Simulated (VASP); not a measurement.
Runs of VASP 6.6.1 on Si2W. The structure is tetragonal, space group I4/mmm (No. 139). Conventional cell: a = 3.214 Å, b = 3.214 Å, c = 7.830 Å, α = 90.00°, β = 90.00°, γ = 90.00°. W (site symmetry 4/mmm) has 10 Si at 2.62 Å and 4 W at 3.21 Å within 3.4 Å. Si (site symmetry 4mm) has 9 Si at 2.59 to 3.21 Å and 5 W at 2.62 Å within 3.4 Å. 

| task | level | U | cell | k mesh | cutoff (eV) | grid for exact exchange (PRECFOCK) | share of exact exchange | second try | screening parameter | gap on the mesh (eV) | pressure (GPa) | relaxed volume (Å³/atom) | largest force (eV/Å) |
| --- | --- | --- | --- | --- | --- | --- | --- | --- | --- | --- | --- | --- | --- |
| relaxation of cell and atoms | PBEsol+U | W d U = 5.0 eV | relaxed | 12 × 12 × 12 | 600 | - | - | - | - | none | -0.1 | 13.68 | - |
| relaxation of cell and atoms | BLYP+D4 | - | relaxed | 12 × 12 × 12 | 600 | - | - | - | - | none | 0.0 | (a) | 0.01 |
| single point | PBE-based screened hybrid with 35 % exact exchange | - | as given | 7 × 7 × 7 | 450 | Normal | 0.35 | timeout | 0.20787 1/Å | none | -5.2 | - | 0.19 |
| single point | PBE-based screened hybrid with 10 % exact exchange | - | as given | 6 × 6 × 6 | 450 | Normal | 0.1 | timeout | 0.2 1/Å | none | 0.7 | - | 0.02 |

Alike in all rows: potentials or basis VASP PAW PBE potentials, release 64 (W_sv, Si); no spin polarisation; smearing fermi-dirac 0.05 eV.

Task: Estimate the missing entries.

Result: (a) 13.52.

Caveats: the PAW data sets were made with another functional, which shifts forces and pressure a little; spin-orbit coupling is left out, which moves the levels of the heavy elements; U without spin polarisation on a metal has little footing (at least some runs); the U is typed as a test and isn't derived for this compound (at least some runs); the dispersion term is far too large for a dense solid, which distorts pressure and volume (at least some runs); the cell stands under tension (at least some runs).

A k mesh can miss the band edges, and the runs leave out spin-orbit coupling on W.

A gap of «none» marks levels without a gap at the run's occupations.

Cost: 4 timed runs behind this (inputs of 3 atoms) took 4.5 to 23 min of wall time each, on 1 to 8 MPI ranks of various AMD EPYC and Intel Xeon processors. Of these: BLYP+D4 cell relaxation, 4.5 min on one MPI rank; PBEsol+U cell relaxation, 13 min on one MPI rank. Launch command of the longest: `mpirun -np 8 vasp_std > vasp.out`. This isn't a like-for-like benchmark. The hosts were shared, so the times are rough.
